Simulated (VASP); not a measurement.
Set up this calculation in VASP 6.6.1, as the native input.

* Task: single point
* Functional: r2SCAN
* Potentials or basis: VASP PAW PBE potentials, release 64 (Mn_pv)
* Cutoff: 520 eV
* k mesh: 12 × 12 × 9
* Occupations: fermi-dirac, width 0.05 eV
* Spin: collinear spin, antiferromagnetic start
* Starting moments: [3.0, -3.0] μB
* Dipole correction: no
* Further INCAR settings: ALGO = Normal; EDIFF = 1e-06; NBANDS = 24

Crystal: Mn.

```
Mn
1.0
     3.07738    0.00000    0.00000
     0.00000    3.07738    0.00000
     0.00000    0.00000    3.16015
Mn
2
Direct
  0.00000 0.00000 0.00000
  0.50000 0.50000 0.50000
```

One way to write it, as run:

POSCAR

```
Mn
1.0
    3.0773847535      0.0000000000      0.0000000000
    0.0000000000      3.0773847535      0.0000000000
    0.0000000000      0.0000000000      3.1601539026
Mn
2
Direct
    0.0000000000      1.0000000000      0.0000000000
    0.5000000000      0.5000000000      0.5000000000
```

INCAR.step1

```
SYSTEM = Mn
PREC = Accurate ; ENCUT = 520
ISMEAR = -1 ; SIGMA = 0.05
LREAL = .False. ; LASPH = .True.
NELM = 150 ; ISPIN = 2
MAGMOM = 3 -3 ; LMAXMIX = 4
NBANDS = 24 ; GGA = PE
ALGO = Normal ; EDIFF = 1E-4
LWAVE = .True. ; LCHARG = .False.
```

INCAR.step2

```
SYSTEM = Mn
PREC = Accurate ; ENCUT = 520
EDIFF = 1E-6 ; ISMEAR = -1
SIGMA = 0.05 ; LREAL = .False.
LASPH = .True. ; NELM = 150
ALGO = Normal ; ISIF = 2
LWAVE = .False. ; LCHARG = .True.
ISPIN = 2 ; MAGMOM = 3 -3
LORBIT = 11 ; LMAXMIX = 4
METAGGA = R2SCAN ; LMIXTAU = .True.
LELF = .True. ; LVHAR = .True.
NBANDS = 24 ; ISTART = 1
```

KPOINTS

```
Automatic mesh
0
Gamma
  12 12 9
  0 0 0
```

Potentials or basis: VASP PAW PBE potentials, release 64 (Mn_pv).

Command:

```bash
$ cat potpaw_PBE.64/Mn_pv/POTCAR > POTCAR
$ cp INCAR.step1 INCAR
$ mpirun -np 1 vasp_std > vasp.out
$ cp INCAR.step2 INCAR
$ mpirun -np 1 vasp_std > vasp.out
```

Results of the run:

```yaml
Pressure: 0.2 GPa
Band_gap_on_the_k_mesh: zero (filled and empty bands overlap)
Net_moment: 0.00 μB per cell
Site_moments: Mn +3.86, -3.86 μB
Valence_electrons_inside_the_program's_atomic_spheres: Mn 11.52
```

Caveat: the antiferromagnetic order is the one typed at the start, and another may lie lower; the PAW data sets were made with another functional, which shifts forces and pressure a little.

It took 13 min on 1 thread of Intel Xeon 8259CL, with other jobs on the host, peak memory 0.23 GiB.
